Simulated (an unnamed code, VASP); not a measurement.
WF3: VASP beside the unnamed code

```
CELL_PARAMETERS angstrom
0.00000 2.70402 2.70402
2.70402 0.00000 2.70402
2.70402 2.70402 0.00000
ATOMIC_POSITIONS crystal
W 0.00000 0.00000 0.00000
F 0.50000 0.50000 0.50000
F 0.25000 0.25000 0.25000
F 0.75000 0.75000 0.75000
```

Change from the starting cell: species swapped into the Ca3Mg type (Fm-3m, No. 225).

Alike in both runs: functional PBE; k mesh 5 × 5 × 5; occupations gaussian, width 0.2 eV; no spin polarisation.

The unnamed code relaxed the structure, and its values are those at the end. VASP's run is a single point on that final structure, the one shown.

```csv
,VASP,unnamed code
version,VASP 6.6.1,unnamed code
potentials or method,"VASP PAW PBE potentials, release 64 (W_sv, F)","scalar-relativistic, plane waves, PAW"
plane-wave cutoff (eV),600,420
valence electrons in the cell,35,35
```

VASP gave:

```
gap on the k mesh at the Fermi level (eV) : none
pressure (GPa)                            : 0.1
```

Question: Estimate the unnamed code's values.

Answer: gap on the k mesh at the Fermi level (eV): none; pressure (GPa): 0.0.

A gap of «none» marks a metal or a gap that the smearing closes. With one functional, cell and mesh, what is left measures potentials, basis and numerics.

The k mesh is coarse, so the values compare programs but aren't converged. Neither program's run includes spin-orbit coupling.

Run times:

- unnamed code: 5.9 s of wall time on 1 thread of an Intel Xeon 6975P-C (Granite Rapids), started by `dft run input.yaml --threads 1 --pin off --max-ram 2560MiB --backend cpu --events-out ev --progress --plain --runs-dir out`.

Each run was timed once on a shared host, so it is rough. The unnamed code's time covers its whole relaxation, of 9 steps. The unnamed code was a development build. These times show the scale of the cost.
